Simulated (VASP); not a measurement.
# I (Pm-3m) in VASP: single point with PBE

Aim: the single point of I with PBE.

All numbers are computed with VASP 6.6.1; they aren't measurements. Logs are shortened: lines on timing, memory, paths and dates and some standing lists are left out, and cuts for length are marked.

### Step 1. The cell of the first run

The structure is cubic, space group Pm-3m (No. 221). The conventional cell has a = 3.056 Å, b = 3.056 Å, c = 3.056 Å, α = 90.00°, β = 90.00°, γ = 90.00°. Within 4.0 Å of I (site symmetry m-3m) lie 6 I at 3.06 Å.

### Step 2. Single point, PBE

The input, INCAR:

```
SYSTEM = I
ALGO = Normal ; EDIFF = 1E-6
ENCUT = 500 ; GGA = PE
GGA_COMPAT = .FALSE. ; ISIF = 2
ISMEAR = -1 ; LASPH = .TRUE.
LCHARG = .FALSE. ; LREAL = .FALSE.
LWAVE = .FALSE. ; NBANDS = 10
NELM = 120 ; PREC = Accurate
SIGMA = 0.08
```

The input, KPOINTS:

```
k-points
0
G
  13 13 13
  0 0 0
```

The input, POSCAR:

```
I
1.0
    3.0557851042      0.0000000000      0.0000000000
    0.0000000000      3.0557851042      0.0000000000
    0.0000000000      0.0000000000      3.0557851042
I
1
Direct
    0.0000000000      0.0000000000      0.0000000000
```

Potentials or basis: VASP PAW PBE potentials, release 64 (I).

On the command line:

```sh
cat potpaw_PBE.64/I/POTCAR > POTCAR
mpirun -np 1 vasp_std > vasp.out
```

OUTCAR:

```text
SYSTEM = I
   EDIFF = 1E-6
   ENCUT = 500
   GGA = PE
   ISIF = 2
   ISMEAR = -1
   LASPH = .TRUE.
   LREAL = .FALSE.
   NELM = 120
   PREC = Accurate

 ion  position               nearest neighbor table
   1  0.000  0.000  0.000-

  LATTYP: Found a simple cubic cell.
 ALAT       =     3.0557851042

  Lattice vectors:

 A1 = (   3.0557851042,   0.0000000000,   0.0000000000)
 A2 = (   0.0000000000,   3.0557851042,   0.0000000000)
 A3 = (   0.0000000000,   0.0000000000,   3.0557851042)

Analysis of symmetry for initial positions (statically):
=====================================================================
 Subroutine PRICEL returns:
 Original cell was already a primitive cell.

 Routine SETGRP: Setting up the symmetry group for a
 simple cubic supercell.

 Subroutine GETGRP returns: Found 48 space group operations
 (whereof 48 operations were pure point group operations)
 out of a pool of 48 trial point group operations.

The static configuration has the point symmetry O_h .

Analysis of symmetry for dynamics (positions and initial velocities):
=====================================================================
 Subroutine PRICEL returns:
 Original cell was already a primitive cell.

 Routine SETGRP: Setting up the symmetry group for a
 simple cubic supercell.

 Subroutine GETGRP returns: Found 48 space group operations
 (whereof 48 operations were pure point group operations)
 out of a pool of 48 trial point group operations.

The dynamic configuration has the point symmetry O_h .

 Subroutine INISYM returns: Found 48 space group operations
 (whereof 48 operations are pure point group operations),
 and found     1 'primitive' translations

----------------------------------------------------------------------------------------

                                     Primitive cell

  volume of cell :      28.5344

  direct lattice vectors                    reciprocal lattice vectors
     3.055785104  0.000000000  0.000000000     0.327248143  0.000000000  0.000000000
     0.000000000  3.055785104  0.000000000     0.000000000  0.327248143  0.000000000
     0.000000000  0.000000000  3.055785104     0.000000000  0.000000000  0.327248143

  length of vectors
     3.055785104  3.055785104  3.055785104     0.327248143  0.327248143  0.327248143

  position of ions in fractional coordinates (direct lattice)
     0.000000000  0.000000000  0.000000000
[... 79 lines left out ...]
   NSW    =      0    number of steps for IOM
   IBRION =     -1    ionic relax: 0-MD 1-quasi-New 2-CG
   NFREE  =      0    steps in history (QN), initial steepest desc. (CG)
   ISIF   =      2    stress and relaxation
   ISYM   =      2    0-nonsym 1-usesym 2-fastsym
   POTIM  = 0.5000    time-step for ionic-motion
   TEBEG  =    0.0;   TEEND  =   0.0 temperature during run
   PSTRESS=    0.0 pullay stress
   NELECT =       7.0000    total number of electrons
   NUPDOWN=      -1.0000    fix difference up-down
   EMIN   =  10.00;   EMAX   =-10.00  energy-range for DOS
   EFERMI =   0.00;   METHOD = LEGACY
   ISMEAR =    -1;   SIGMA  =   0.08  broadening in eV -4-tet -1-fermi 0-gaus
   EFERMI_NEDOS =   21; number of points for ismear=-14 and -15
   IALGO  =     38    algorithm
   IMIX   =      4    mixing-type and parameters
     AMIX     =   0.40;   BMIX     =  1.00
     AMIX_MAG =   1.60;   BMIX_MAG =  1.00
  volume/ion in A,a.u.               =      28.53       192.56
  Fermi-wavevector in a.u.,A,eV,Ry     =   1.024829  1.936646 14.289849  1.050274
  Thomas-Fermi vector in A             =   2.158637
   LORBIT       =      0    0 simple, 1 ext, 2 COOP (PROOUT), +10 PAW based schemes
   GGA     = PE    functional components
   LHFCALC =     F    Hartree Fock is set to
   AEXX    =    0.0000 exact exchange contribution
   IVDW    =     0    specifies the selected vdW correction
   LEPSILON=     F    determine dielectric tensor
   LRPA    =     F    only Hartree local field effects (RPA)
 non-spin polarized calculation
  energy-cutoff  :      500.00
  volume of cell :       28.53
 maximum number of plane-waves:       739
 NGX is ok and might be reduce to    24

 number of electron       7.0000001 magnetization

 Free energy of the ion-electron system (eV)
  ---------------------------------------------------
  ext. energy  EPLUGINS =         0.00000000
  ---------------------------------------------------
  free energy    TOTEN  =        -0.57513731 eV

  energy without entropy =       -0.55944990  energy(sigma->0) =       -0.56729360

 E-fermi :   8.5421     XC(G=0):  -9.8625

 val. band max:        8.5341514875   @ k =   0.4615   0.3846   0.1538
 cond. band min:       8.5844130954   @ k =   0.3846   0.0769   0.0000
 fundamental gap:      0.0502616079
 Fermi energy:         8.5420713435

 k-point     1 :       0.0000    0.0000    0.0000
  band No.  band energies     occupation
      1      -7.9782      2.00000
      2       8.1448      1.98616
      3       8.1448      1.98616
      4       8.1448      1.98616
      5      13.8108      0.00000
      6      13.8108      0.00000
      7      14.5468      0.00000
      8      26.3703      0.00000
      9      26.3703      0.00000
     10      26.3711      0.00000
[... 287 lines left out ...]
 k-point    24 :       0.3846    0.3077    0.0000
  band No.  band energies     occupation
      1      -5.4476      2.00000
      2       2.3519      2.00000
      3       3.8963      2.00000
      4      10.1670      0.00000
      5      12.2108      0.00000
      6      17.0691      0.00000
      7      20.4183      0.00000
      8      20.9769      0.00000
      9      21.8269      0.00000
     10      22.5567      0.00000

 [... further k-points ...]

------------------------ aborting loop because EDIFF is reached ----------------------------------------

  FORCE on cell =-STRESS in cart. coord.  units (eV):
  Direction    XX          YY          ZZ          XY          YZ          ZX
  --------------------------------------------------------------------------------------
  -------------------------------------------------------------------------------------
  Total        4.0879794      4.0879794      4.0879794      0.0000000     -0.0000000      0.0000000
  in kB      229.5360205    229.5360205    229.5360205      0.0000000     -0.0000000      0.0000000
  external PRESSURE =     229.5360205 kB  Pullay stress =       0.0000000 kB

 VOLUME and BASIS-vectors are now :
 -----------------------------------------------------------------------------
  energy-cutoff  :      500.00
  volume of cell :       28.53
      direct lattice vectors                 reciprocal lattice vectors
     3.055785104  0.000000000  0.000000000     0.327248143  0.000000000  0.000000000
     0.000000000  3.055785104  0.000000000     0.000000000  0.327248143  0.000000000
     0.000000000  0.000000000  3.055785104     0.000000000  0.000000000  0.327248143

 POSITION                                       TOTAL-FORCE (eV/Angst)
 -----------------------------------------------------------------------------------
      0.00000      0.00000      0.00000         0.000000      0.000000      0.000000
 -----------------------------------------------------------------------------------
    total drift:                               -0.000000      0.000000      0.000000

  FREE ENERGIE OF THE ION-ELECTRON SYSTEM (eV)
  ---------------------------------------------------
  free  energy   TOTEN  =        -0.5751373054 eV

  energy  without entropy=       -0.5594499031  energy(sigma->0) =       -0.56729360
```

Run time: 12 s. Hardware: 1 thread of Intel Xeon 8481C, shared host; peak memory 0.14 GiB.

Results:

```
Free energy            : -0.5751 eV
Pressure               : 23.0 GPa
Band gap on the k mesh : zero (an odd number of electrons rules out a gap without spin polarisation)
```

Levels at points of the mesh, in eV from the Fermi level:
```csv
k point,band 1,band 2,band 3,band 4,band 5,band 6,band 7,band 8
"(0.00, 0.00, 0.00)",-16.52,-0.40,-0.40,-0.40,5.27,5.27,6.00,17.83
```

Caveat: the cell stands under pressure; spin-orbit coupling is left out, which moves the levels of the heavy elements; an odd number of electrons without spin polarisation forces a metal; a magnetic or distorted state may lie lower.

The gap in the log of VASP goes by the Fermi energy; the results here count the filled bands.